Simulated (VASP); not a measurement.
# NaScSe2: single point with PBEsol

Crystal: NaScSe2.

```
CELL_PARAMETERS angstrom
8.01805 0.00000 0.00000
0.00000 8.01805 0.00000
0.00000 0.00000 5.43356
ATOMIC_POSITIONS crystal
Na 0.97475 0.99205 0.00987
Na 0.99571 0.47259 0.97319
Na 0.54689 0.99600 0.00253
Na 0.48900 0.53693 0.99123
Se 0.99509 0.02975 0.55711
Se 0.25790 0.21126 0.03004
Se 0.99807 0.45784 0.48841
Se 0.25571 0.76081 0.98080
Se 0.46853 0.98366 0.49027
Se 0.73758 0.25905 0.99053
Se 0.49997 0.50078 0.48740
Se 0.76922 0.76659 0.02391
Sc 0.22442 0.26939 0.46129
Sc 0.26151 0.74753 0.48226
Sc 0.74762 0.25370 0.48515
Sc 0.73605 0.73615 0.46635
```

| Item | Value |
| --- | --- |
| Program | VASP 6.6.1 |
| Task | single point |
| Functional | PBEsol |
| Potentials or basis | VASP PAW PBE potentials, release 64 (Na_pv, Se, Sc_sv) |
| Cutoff | 520 eV |
| k mesh | 2 × 2 × 2 |
| Occupations | fermi-dirac, width 0.19 eV |
| Spin | no spin polarisation |
| Dipole correction | no |
| Further INCAR settings | LREAL = Auto; ALGO = Normal; EDIFF = 1e-07; NBANDS = 74 |

The pressure is 2.4 GPa. The largest force is 3.121 eV/Å and the band gap on the k mesh is 0.30 eV (least direct gap 0.36 eV).

Forces on the atoms (eV/Å):
```
Na   1.053  0.841  1.183
Na   0.417  0.420  0.452
Na  -1.116  0.114 -0.318
Na   0.405 -0.776 -0.091
Se  -0.298 -0.759 -1.693
Se   0.176  0.558 -1.231
Se  -1.436  2.763 -0.201
Se  -0.944  0.000  0.189
Se   1.200  0.261  0.352
Se  -0.255  0.371  0.144
Se  -0.152  0.029  0.244
Se  -0.218 -1.763 -0.759
Sc   1.636 -1.797  0.882
Sc  -0.221  0.073  0.038
Sc  -0.110 -0.737 -0.005
Sc  -0.137  0.401  0.814
```

Stress tensor (GPa, compression positive):
```
 2.12 -0.03 -0.63
-0.03  2.23 -0.18
-0.63 -0.18  2.93
```

Levels at points of the mesh, in eV from the valence-band top:
```tsv
k point	band 56	band 57	band 58	band 59	band 60	band 61	band 62	band 63	band 64	band 65
(0.00, 0.00, 0.00)	-0.52	-0.48	-0.33	-0.11	0.00	0.36	0.90	1.13	1.46	1.67
(0.50, 0.00, 0.00)	-1.02	-0.85	-0.70	-0.52	-0.08	0.94	1.22	1.30	1.35	1.47
(0.00, 0.50, 0.00)	-1.11	-0.81	-0.56	-0.44	-0.17	0.94	1.11	1.43	1.46	1.53
(0.50, 0.50, 0.00)	-1.05	-0.84	-0.69	-0.62	-0.56	1.08	1.11	1.39	1.40	1.52
(0.00, 0.00, 0.50)	-0.95	-0.62	-0.45	-0.35	-0.27	0.30	1.41	2.05	2.10	2.12
(0.50, 0.00, 0.50)	-0.95	-0.88	-0.52	-0.40	-0.22	0.93	1.26	2.02	2.12	2.18
(0.00, 0.50, 0.50)	-0.89	-0.77	-0.66	-0.42	-0.36	0.95	1.46	2.06	2.19	2.20
(0.50, 0.50, 0.50)	-1.60	-0.59	-0.38	-0.25	-0.15	1.38	1.71	1.83	1.94	2.01
```

It took 18 min on 1 thread of Intel Xeon 8259CL, with other jobs on the host, peak memory 0.43 GiB.

Caveat: the k points lie up to 0.58 Å⁻¹ apart; the atoms stand as in a frame of molecular dynamics; semilocal functionals underestimate gaps, and a narrow one can read as zero; the PAW data sets were made with another functional, which shifts forces and pressure a little. A k mesh can miss the band edges.
